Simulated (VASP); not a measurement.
# Mn2RuSe4 in VASP: further runs

The runs below take Mn2RuSe4 through single point, with PBE.

Everything below comes from runs of VASP 6.6.1. Logs are shortened: lines on timing, memory, paths and dates and some standing lists are left out, and cuts for length are marked.

**1. The cell of the first run**

The structure is trigonal, space group P-3m1 (No. 164). Conventional cell: a = 8.075 Å, b = 8.075 Å, c = 4.547 Å, α = 90.00°, β = 90.00°, γ = 120.00°. Within 3.1 Å of Mn (site symmetry 3m) lie 3 Se at 2.33 Å. Ru (site symmetry -3m) has 2 Se at 2.27 Å within 3.0 Å. Se (site symmetry 2/m) has 2 Mn at 2.33 Å within 3.1 Å. Se (site symmetry -3m) has 2 Ru at 2.27 Å within 3.0 Å.

The cell was generated, and may not be a known phase.

**2. Single point, PBE, collinear spin, ferromagnetic start**

Contents of INCAR:

```
SYSTEM = Mn2RuSe4
PREC = Accurate
ENCUT = 520
EDIFF = 1E-7
ISMEAR = 0
SIGMA = 0.15
LREAL = .False.
LASPH = .True.
NELM = 150
ALGO = Normal
ISIF = 2
LWAVE = .False.
LCHARG = .False.
ISPIN = 2
MAGMOM = 4 4 1 0 0 0 0
LORBIT = 11
LMAXMIX = 4
GGA = PE
NBANDS = 45
```

Contents of KPOINTS:

```
Automatic mesh
0
Gamma
  2 2 3
  0 0 0
```

Contents of POSCAR:

```
Mn2RuSe4
1.0
    8.0749290644      0.0000000000      0.0000000000
   -4.0374645322      6.9930937036      0.0000000000
    0.0000000000      0.0000000000      4.5467107817
Mn Ru Se
2 1 4
Direct
    0.3333333333      0.6666666667      0.5239456529
    0.6666666667      0.3333333333      0.4760543471
    0.0000000000      0.0000000000      0.0000000000
    0.5000000000      0.0000000000      0.5000000000
    0.0000000000      0.5000000000      0.5000000000
    0.5000000000      0.5000000000      0.5000000000
    0.0000000000      0.0000000000      0.5000000000
```

Potentials or basis: VASP PAW PBE potentials, release 64 (Mn_pv, Ru_pv, Se).

Run with:

```sh
cat potpaw_PBE.64/Mn_pv/POTCAR potpaw_PBE.64/Ru_pv/POTCAR potpaw_PBE.64/Se/POTCAR > POTCAR
mpirun -np 1 vasp_std > vasp.out
```

OUTCAR:

```text
SYSTEM = Mn2RuSe4
   PREC = Accurate
   ENCUT = 520
   EDIFF = 1E-7
   ISMEAR = 0
   LREAL = .False.
   LASPH = .True.
   NELM = 150
   ISIF = 2
   ISPIN = 2
   LORBIT = 11
   GGA = PE

 ion  position               nearest neighbor table
   1  0.333  0.667  0.524-   5 2.33   4 2.33   6 2.33
   2  0.667  0.333  0.476-   5 2.33   4 2.33   6 2.33
   3  0.000  0.000  0.000-   7 2.27   7 2.27
   4  0.500  0.000  0.500-   1 2.33   2 2.33
   5  0.000  0.500  0.500-   1 2.33   2 2.33
   6  0.500  0.500  0.500-   1 2.33   2 2.33
   7  0.000  0.000  0.500-   3 2.27   3 2.27

  LATTYP: Found a hexagonal cell.
 ALAT       =     8.0749290644
 C/A-ratio  =     0.5630651050

  Lattice vectors:

 A1 = (   8.0749290644,   0.0000000000,   0.0000000000)
 A2 = (  -4.0374645322,   6.9930937036,   0.0000000000)
 A3 = (   0.0000000000,   0.0000000000,   4.5467107817)

Analysis of symmetry for initial positions (statically):
=====================================================================
 Subroutine PRICEL returns:
 Original cell was already a primitive cell.

 Routine SETGRP: Setting up the symmetry group for a
 hexagonal supercell.

 Subroutine GETGRP returns: Found 12 space group operations
 (whereof 12 operations were pure point group operations)
 out of a pool of 24 trial point group operations.

The static configuration has the point symmetry D_3d.

Analysis of symmetry for dynamics (positions and initial velocities):
=====================================================================
 Subroutine PRICEL returns:
 Original cell was already a primitive cell.

 Routine SETGRP: Setting up the symmetry group for a
 hexagonal supercell.

 Subroutine GETGRP returns: Found 12 space group operations
 (whereof 12 operations were pure point group operations)
 out of a pool of 24 trial point group operations.

The dynamic configuration has the point symmetry D_3d.

Analysis of structural, dynamic, and magnetic symmetry:
=====================================================================
 Subroutine PRICEL returns:
 Original cell was already a primitive cell.

 Routine SETGRP: Setting up the symmetry group for a
 hexagonal supercell.

 Subroutine GETGRP returns: Found 12 space group operations
 (whereof 12 operations were pure point group operations)
 out of a pool of 24 trial point group operations.

The overall configuration has the point symmetry D_3d.

 Subroutine INISYM returns: Found 12 space group operations
 (whereof 12 operations are pure point group operations),
 and found     1 'primitive' translations

----------------------------------------------------------------------------------------

                                     Primitive cell

  volume of cell :     256.7470

  direct lattice vectors                    reciprocal lattice vectors
     8.074929064  0.000000000  0.000000000     0.123840097  0.071499113  0.000000000
    -4.037464532  6.993093704  0.000000000     0.000000000  0.142998227  0.000000000
     0.000000000  0.000000000  4.546710782     0.000000000  0.000000000  0.219939215

  length of vectors
     8.074929064  8.074929064  4.546710782     0.142998227  0.142998227  0.219939215

  position of ions in fractional coordinates (direct lattice)
     0.333333333  0.666666667  0.523945653
     0.666666667  0.333333333  0.476054347
     0.000000000  0.000000000  0.000000000
     0.500000000  0.000000000  0.500000000
     0.000000000  0.500000000  0.500000000
     0.500000000  0.500000000  0.500000000
     0.000000000  0.000000000  0.500000000

  ion indices of the primitive-cell ions
   primitive index   ion index
                 1           1
                 2           2
                 3           3
                 4           4
                 5           5
                 6           6
                 7           7

----------------------------------------------------------------------------------------

 KPOINTS: Automatic mesh

Automatic generation of k-mesh.
 Grid dimensions read from file:
 generate k-points for:    2    2    3

 Generating k-lattice:

  Cartesian coordinates                     Fractional coordinates (reciprocal lattice)
     0.061920049  0.035749557  0.000000000     0.500000000  0.000000000  0.000000000
     0.000000000  0.071499113  0.000000000     0.000000000  0.500000000  0.000000000
     0.000000000  0.000000000  0.073313072     0.000000000  0.000000000  0.333333333

  Length of vectors
     0.071499113  0.071499113  0.073313072

  Shift w.r.t. Gamma in fractional coordinates (k-lattice)
     0.000000000  0.000000000  0.000000000

 Subroutine IBZKPT returns following result:
 ===========================================

 Found      4 irreducible k-points:

 Following reciprocal coordinates:
            Coordinates               Weight
  0.000000  0.000000  0.000000      1.000000
  0.500000  0.000000  0.000000      3.000000
  0.000000  0.000000  0.333333      2.000000
  0.500000  0.000000  0.333333      6.000000
   k-points           NKPTS =      4   k-points in BZ     NKDIM =      4   number of bands    NBANDS=     45
   number of dos      NEDOS =    301   number of ions     NIONS =      7
   total plane-waves  NPLWV = 129600
   dimension x,y,z NGX =    60 NGY =   60 NGZ =   36
   dimension x,y,z NGXF=   120 NGYF=  120 NGZF=   72
   ions per type =               2   1   4
   NGX,Y,Z   is equivalent  to a cutoff of  12.35, 12.35, 13.16 a.u.
   NGXF,Y,Z  is equivalent  to a cutoff of  24.71, 24.71, 26.33 a.u.
 SYSTEM =  Mn2RuSe4
   PREC   = accura    normal or accurate (medium, high low for compatibility)
   ISTART =      0    job   : 0-new  1-cont  2-samecut
   ICHARG =      2    charge: 1-file 2-atom 10-const
   ISPIN  =      2    spin polarized calculation?
   LNONCOLLINEAR =      F non collinear calculations
   LSORBIT =      F    spin-orbit coupling
   LASPH  =      T    aspherical Exc in radial PAW
   ENCUT  =  520.0 eV  38.22 Ry    6.18 a.u.  15.01 15.01  8.45*2*pi/ulx,y,z
   NELM   =    150;   NELMIN=  2; NELMDL= -5     # of ELM steps
   EDIFF  = 0.1E-06   stopping-criterion for ELM
   LREAL  =      F    real-space projection
   EDIFFG = 0.1E-05   stopping-criterion for IOM
   NSW    =      0    number of steps for IOM
   IBRION =     -1    ionic relax: 0-MD 1-quasi-New 2-CG
   NFREE  =      0    steps in history (QN), initial steepest desc. (CG)
   ISIF   =      2    stress and relaxation
   ISYM   =      2    0-nonsym 1-usesym 2-fastsym
   POTIM  = 0.5000    time-step for ionic-motion
   TEBEG  =    0.0;   TEEND  =   0.0 temperature during run
   PSTRESS=    0.0 pullay stress
   NELECT =      64.0000    total number of electrons
   NUPDOWN=      -1.0000    fix difference up-down
   EMIN   =  10.00;   EMAX   =-10.00  energy-range for DOS
   EFERMI =   0.00;   METHOD = LEGACY
   ISMEAR =     0;   SIGMA  =   0.15  broadening in eV -4-tet -1-fermi 0-gaus
   EFERMI_NEDOS =   21; number of points for ismear=-14 and -15
   IALGO  =     38    algorithm
   IMIX   =      4    mixing-type and parameters
     AMIX     =   0.40;   BMIX     =  1.00
     AMIX_MAG =   1.60;   BMIX_MAG =  1.00
  volume/ion in A,a.u.               =      36.68       247.52
  Fermi-wavevector in a.u.,A,eV,Ry     =   1.030306  1.946997 14.443007  1.061531
  Thomas-Fermi vector in A             =   2.164398
   LORBIT       =     11    0 simple, 1 ext, 2 COOP (PROOUT), +10 PAW based schemes
   GGA     = PE    functional components
   LHFCALC =     F    Hartree Fock is set to
   AEXX    =    0.0000 exact exchange contribution
   IVDW    =     0    specifies the selected vdW correction
   LEPSILON=     F    determine dielectric tensor
   LRPA    =     F    only Hartree local field effects (RPA)
 spin polarized calculation
 Gauss-broadening in eV      SIGMA  =   0.15
  energy-cutoff  :      520.00
  volume of cell :      256.75
 maximum number of plane-waves:      6934
   NGX = 31   NGY = 31   NGZ = 17

 number of electron      64.0000001 magnetization      10.0191020

 number of electron      64.0000001 magnetization       9.9913211

 Free energy of the ion-electron system (eV)
  ---------------------------------------------------
  ext. energy  EPLUGINS =         0.00000000
  ---------------------------------------------------
  free energy    TOTEN  =       -37.02990065 eV

  energy without entropy =      -36.92798410  energy(sigma->0) =      -36.97894237

 E-fermi :   0.4684     XC(G=0):  -7.4222

 val. band max:        0.4650597861   @ k =   0.5000   0.0000   0.3333
 cond. band min:       0.4723559766   @ k =   0.0000   0.0000   0.3333
 fundamental gap:      0.0072961905
 Fermi energy:         0.4683939818

 spin component 1

 k-point     1 :       0.0000    0.0000    0.0000
  band No.  band energies     occupation
      1     -50.0435      1.00000
      2     -50.0434      1.00000
      3     -49.8463      1.00000
      4     -49.8463      1.00000
      5     -49.8458      1.00000
      6     -49.8458      1.00000
[... 36 lines left out ...]
     43       5.4648      0.00000
     44       5.7836      0.00000

 k-point     2 :       0.5000    0.0000    0.0000
  band No.  band energies     occupation
      1     -50.0435      1.00000
      2     -50.0434      1.00000
      3     -49.8463      1.00000
      4     -49.8461      1.00000
      5     -49.8460      1.00000
      6     -49.8459      1.00000
[... 36 lines left out ...]
     43       5.5206      0.00000
     44       5.9150      0.00000

 k-point     3 :       0.0000    0.0000    0.3333
  band No.  band energies     occupation
      1     -50.0436      1.00000
      2     -50.0435      1.00000
      3     -49.8463      1.00000
      4     -49.8463      1.00000
      5     -49.8458      1.00000
      6     -49.8458      1.00000
[... 36 lines left out ...]
     43       4.7630      0.00000
     44       4.7630      0.00000

 k-point     4 :       0.5000    0.0000    0.3333
  band No.  band energies     occupation
      1     -50.0436      1.00000
      2     -50.0435      1.00000
      3     -49.8463      1.00000
      4     -49.8461      1.00000
      5     -49.8460      1.00000
      6     -49.8459      1.00000
[... 36 lines left out ...]
     43       4.9830      0.00000
     44       5.4358      0.00000
 Fermi energy:         0.4683939818

 spin component 2

 k-point     1 :       0.0000    0.0000    0.0000
  band No.  band energies     occupation
      1     -45.8681      1.00000
      2     -45.8681      1.00000
      3     -45.8677      1.00000
      4     -45.8677      1.00000
      5     -45.7014      1.00000
      6     -45.7012      1.00000
[... 36 lines left out ...]
     43       6.3265      0.00000
     44       6.3265      0.00000

 k-point     2 :       0.5000    0.0000    0.0000
  band No.  band energies     occupation
      1     -45.8681      1.00000
      2     -45.8679      1.00000
      3     -45.8679      1.00000
      4     -45.8677      1.00000
      5     -45.7013      1.00000
      6     -45.7013      1.00000
[... 36 lines left out ...]
     43       6.2580      0.00000
     44       6.3389      0.00000

 k-point     3 :       0.0000    0.0000    0.3333
  band No.  band energies     occupation
      1     -45.8681      1.00000
      2     -45.8681      1.00000
      3     -45.8677      1.00000
      4     -45.8677      1.00000
      5     -45.7015      1.00000
      6     -45.7014      1.00000
[... 36 lines left out ...]
     43       5.2799      0.00000
     44       5.2799      0.00000

 k-point     4 :       0.5000    0.0000    0.3333
  band No.  band energies     occupation
      1     -45.8681      1.00000
      2     -45.8679      1.00000
      3     -45.8679      1.00000
      4     -45.8677      1.00000
      5     -45.7014      1.00000
      6     -45.7014      1.00000
[... 36 lines left out ...]
     43       5.4648      0.00000
     44       6.2687      0.00000
 [bands above 44 left out]

------------------------ aborting loop because EDIFF is reached ----------------------------------------

  FORCE on cell =-STRESS in cart. coord.  units (eV):
  Direction    XX          YY          ZZ          XY          YZ          ZX
  --------------------------------------------------------------------------------------
  -------------------------------------------------------------------------------------
  Total       -0.6817955     -0.6817955      0.1153076      0.0000000      0.0000000      0.0000000
  in kB       -4.2546058     -4.2546058      0.7195535      0.0000000      0.0000000      0.0000000
  external PRESSURE =      -2.5965527 kB  Pullay stress =       0.0000000 kB

 VOLUME and BASIS-vectors are now :
 -----------------------------------------------------------------------------
  energy-cutoff  :      520.00
  volume of cell :      256.75
      direct lattice vectors                 reciprocal lattice vectors
     8.074929064  0.000000000  0.000000000     0.123840097  0.071499113  0.000000000
    -4.037464532  6.993093704  0.000000000     0.000000000  0.142998227  0.000000000
     0.000000000  0.000000000  4.546710782     0.000000000  0.000000000  0.219939215

 POSITION                                       TOTAL-FORCE (eV/Angst)
 -----------------------------------------------------------------------------------
     -0.00000      4.66206      2.38223         0.000000     -0.000000     -0.038664
      4.03746      2.33103      2.16448        -0.000000      0.000000      0.038664
      0.00000      0.00000      0.00000         0.000000      0.000000      0.000000
      4.03746      0.00000      2.27336         0.000000      0.000000      0.000000
     -2.01873      3.49655      2.27336         0.000000      0.000000      0.000000
      2.01873      3.49655      2.27336         0.000000      0.000000      0.000000
      0.00000      0.00000      2.27336         0.000000      0.000000      0.000000
 -----------------------------------------------------------------------------------
    total drift:                               -0.000000      0.000000     -0.000000

  FREE ENERGIE OF THE ION-ELECTRON SYSTEM (eV)
  ---------------------------------------------------
  free  energy   TOTEN  =       -37.0299006478 eV

  energy  without entropy=      -36.9279840991  energy(sigma->0) =      -36.97894237

 total charge

# of ion       s       p       d       tot
------------------------------------------
    1        0.291   6.215   4.959  11.465
    2        0.291   6.215   4.959  11.465
    3        0.274   6.143   6.029  12.446
    4        1.452   2.372   0.022   3.845
    5        1.452   2.372   0.022   3.845
    6        1.452   2.372   0.022   3.845
    7        1.468   2.313   0.073   3.854
--------------------------------------------------
tot          6.680  28.000  16.084  50.764

 magnetization (x)

# of ion       s       p       d       tot
------------------------------------------
    1        0.060   0.034   3.771   3.865
    2        0.060   0.034   3.771   3.865
    3        0.114   0.009   1.305   1.427
    4        0.004  -0.073   0.016  -0.053
    5        0.004  -0.073   0.016  -0.053
    6        0.004  -0.073   0.016  -0.053
    7       -0.003  -0.072  -0.001  -0.077
--------------------------------------------------
tot          0.242  -0.216   8.894   8.919
```

It took 1.8 min on 1 thread of AMD EPYC 9R45 (Zen 5), shared host; peak memory 0.45 GiB.

What came out:

* Free energy: -37.0299 eV
* Pressure: -0.3 GPa
* Largest force: 0.039 eV/Å
* Band gap on the k mesh: zero (filled and empty bands overlap)
* Net moment: 9.99 μB per cell
* Site moments: Mn +3.87; Ru +1.43; Se -0.05, -0.08 (each value once) μB
* Valence electrons inside the program's atomic spheres: Mn 11.46; Ru 12.45; Se 3.85

Forces in eV/Å, atoms in the order of the input:
```
Mn   0.000  0.000 -0.039
Mn   0.000  0.000  0.039
Ru   0.000  0.000  0.000
Se   0.000  0.000  0.000
Se   0.000  0.000  0.000
Se   0.000  0.000  0.000
Se   0.000  0.000  0.000
```

Caveat: the k points lie up to 0.46 Å⁻¹ apart, too coarse for converged energies and pressures of a metal; semilocal functionals often make such compounds metallic where correlation or magnetic order opens a gap, which also shifts bond lengths; the run started ferromagnetic, and an antiferromagnetic order may lie lower in energy. With open d or f shells a metallic result of PBE can be an artefact of self-interaction; +U or a hybrid may open a gap.

(Continued in part 2 of 2.)

The gap in the log of VASP goes by the Fermi energy; the results here count the filled bands.